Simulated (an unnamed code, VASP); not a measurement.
One calculation of BP, two programs

The input INCAR:

```
PREC = Accurate
ENCUT = 420
EDIFF = 1E-6
ISMEAR = 0
SIGMA = 0.02
LREAL = False
LASPH = True
NELM = 120
ALGO = Normal
ISIF = 2
LWAVE = False
LCHARG = True
LDIPOL = True
IDIPOL = 3
DIPOL = 0.5 0.5 0.500
GGA = PE
LELF = True
LVHAR = True
LVACPOTAV = True
NBANDS = 11
GGA_COMPAT = False
NELMDL = -8
```

KPOINTS

```
regular mesh
0
Gamma
  12 12 1
```

The input POSCAR:

```
BP
1.0
    3.0350000000      0.0000000000      0.0000000000
   -1.5175000000      2.6283871005      0.0000000000
    0.0000000000      0.0000000000     28.0000000000
B P
1 1
Direct
    0.3333333333      0.6666666667      0.5025535714
    0.6666666667      0.3333333333      0.4974464286
```

Input for the unnamed code:

```yaml
crystal:
  lattice:
    - [3.035, 0.0, 0.0]
    - [-1.5175, 2.6283871005, 0.0]
    - [0.0, 0.0, 28.0]
  atoms:
    - { symbol: B, position: [0.3333333333, 0.6666666667, 0.5025535714] }
    - { symbol: P, position: [0.6666666667, 0.3333333333, 0.4974464286] }
  periodic: [true, true, false]
basis:
  ecutwfc: 420
kpoints:
  mp_grid: { grid: [12, 12, 1] }
hamiltonian:
  xc: pbe
scf:
  occupations: { method: gaussian, width: 0.02 }
output:
  forces: true
  stress: true
  eigenvalues: true
```

Alike in both runs: task single point; functional PBE; k mesh 12 × 12 × 1; occupations gaussian, width 0.02 eV; no spin polarisation.

|  | VASP | unnamed code |
| --- | --- | --- |
| version | VASP 6.6.1 | unnamed code |
| potentials or method | VASP PAW PBE potentials, release 64 (B, P) | scalar-relativistic, plane waves, PAW |
| plane-wave cutoff (eV) | 420 | 420 |
| valence electrons in the cell | 8 | 8 |

```tsv
	VASP	unnamed code	unnamed code less VASP
gap on the k mesh at the Fermi level (eV)	0.75	0.74	-0.015
least direct gap on the mesh (eV)	0.75	0.74	-0.015
rms of the force components (eV/Å)	0.097	0.094	-0.0027
```

Atom by atom the forces differ by 0.003 eV/Å (rms over components).

How long it took:

|  | unnamed code | VASP |
| --- | --- | --- |
| wall time | 3.3 s | not given |
| run on | 1 thread | 1 core |
| processor | AMD EPYC 7R43 (Zen 3) | Intel Xeon 8259CL |
| launch command | `dft run input.yaml --threads 1 --pin off --max-ram 3072MiB --backend cpu --events-out ev --progress --plain --runs-dir out` | `mpirun -np 1 vasp_std > vasp.out` |

Each run was timed once on a shared host, so it is rough. A run may also have computed things that aren't shown. The unnamed code was a development build. These times show the scale of the cost.
